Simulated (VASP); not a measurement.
Write the native input for VASP 6.6.1 that does the following.

* Task: single point
* Functional: LDA
* Potentials or basis: VASP PAW LDA potentials, release 64 (Ga_d, Sb)
* Cutoff: 520 eV
* k mesh: 18 × 18 × 18
* Occupations: gaussian, width 0.15 eV
* Spin: no spin polarisation
* Dipole correction: no
* Further INCAR settings: ALGO = Normal; EDIFF = 1e-06; NBANDS = 16

The structure of GaSb lies in POSCAR:

```
GaSb
1.0
   -1.6265614289      2.6561840207      2.9727251735
    1.6265614289     -2.6561840207      2.9727251735
    1.6265614289      2.6561840207     -2.9727251735
Ga Sb
1 1
Direct
    0.0000000000      0.0000000000      0.0000000000
    0.5000000000      0.5000000000      0.0000000000
```

These files were run (other wordings do the same):

INCAR

```
PREC = Accurate ; ENCUT = 520
EDIFF = 1E-6 ; ISMEAR = 0
SIGMA = 0.15 ; LREAL = F
LASPH = T ; NELM = 100
ALGO = Normal ; ISIF = 2
LWAVE = F ; LCHARG = F
NBANDS = 16
```

KPOINTS

```
regular mesh
0
Gamma
  18 18 18
```

Potentials or basis: VASP PAW LDA potentials, release 64 (Ga_d, Sb).

Run with:

```console
$ cat potpaw_LDA.64/Ga_d/POTCAR potpaw_LDA.64/Sb/POTCAR > POTCAR
$ mpirun -np 1 vasp_std > vasp.out
```

Results of the run:

```
Pressure               : -6.9 GPa
Band gap on the k mesh : zero (bands 9 and 10 overlap by 4.64 eV)
```

Caveat: the cell stands under tension; spin-orbit coupling is left out, which moves the levels of the heavy elements.

It took 2.8 min on 1 thread of Intel(R) Xeon(R) 6975P-C (Granite Rapids), with other jobs on the host, peak memory 0.76 GiB.
